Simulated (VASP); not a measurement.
Set up this calculation in VASP 6.6.1, as the native input.

```yaml
Task: single point
Functional: PBE
Potentials_or_basis: VASP PAW PBE potentials, release 64 (Zr_sv, Sn_d, S)
Cutoff: 520 eV
k_mesh: 6 × 6 × 6
Occupations: gaussian, width 0.1 eV
Spin: no spin polarisation
Dipole_correction: no
Further_INCAR_settings: ALGO = Normal; EDIFF = 1e-06; NBANDS = 38
```

The structure of ZrSn2S3 lies in POSCAR:

```
ZrSn2S3
1.0
    3.5097695840      2.0263664141      3.3747256162
   -3.5097695840      2.0263664141      3.3747256162
    0.0000000000     -4.0527328282      3.3747256162
Zr Sn S
1 2 3
Direct
    0.0000000000      0.0000000000      0.0000000000
    0.6597894482      0.6597894482      0.6597894482
    0.3402105518      0.3402105518      0.3402105518
    0.0000000000      0.5000000000      0.0000000000
    0.5000000000      0.0000000000      0.0000000000
    0.0000000000      0.0000000000      0.5000000000
```

The cell was generated, and may not be a known phase.

The input as run:

INCAR

```
SYSTEM = ZrSn2S3
ALGO     = Normal         ! electronic algorithm
EDIFF    = 1E-6           ! SCF threshold, eV
ENCUT    = 520            ! plane-wave cutoff, eV
GGA      = PE             ! functional
ISIF     = 2              ! what is computed and relaxed
ISMEAR   = 0              ! smearing method
LASPH    = .TRUE.         ! aspherical terms in the spheres
LCHARG   = .TRUE.         ! write CHGCAR
LELF     = .TRUE.         ! ELF
LREAL    = .FALSE.        ! projectors in reciprocal space
LVHAR    = .TRUE.       
LWAVE    = .FALSE.        ! write WAVECAR
NBANDS   = 38             ! bands
NELM     = 80             ! most SCF steps
PREC     = Accurate       ! precision mode
SIGMA    = 0.1            ! smearing width, eV
```

KPOINTS

```
k-points
0
G
  6 6 6
  0 0 0
```

Potentials or basis: VASP PAW PBE potentials, release 64 (Zr_sv, Sn_d, S).

Command:

```sh
$ cat potpaw_PBE.64/Zr_sv/POTCAR potpaw_PBE.64/Sn_d/POTCAR potpaw_PBE.64/S/POTCAR > POTCAR
$ mpirun -np 1 vasp_std > vasp.out
```

Results of the run:

```
Pressure               : 0.0 GPa
Largest force          : 0.008 eV/Å
Band gap on the k mesh : zero (bands 29 and 30 overlap by 1.87 eV)
```

Caveat: spin-orbit coupling is left out, which moves the levels of the heavy elements.

It took 82 s on 1 thread of Intel(R) Xeon(R) 6975P-C (Granite Rapids) (shared host), peak memory 0.32 GiB.
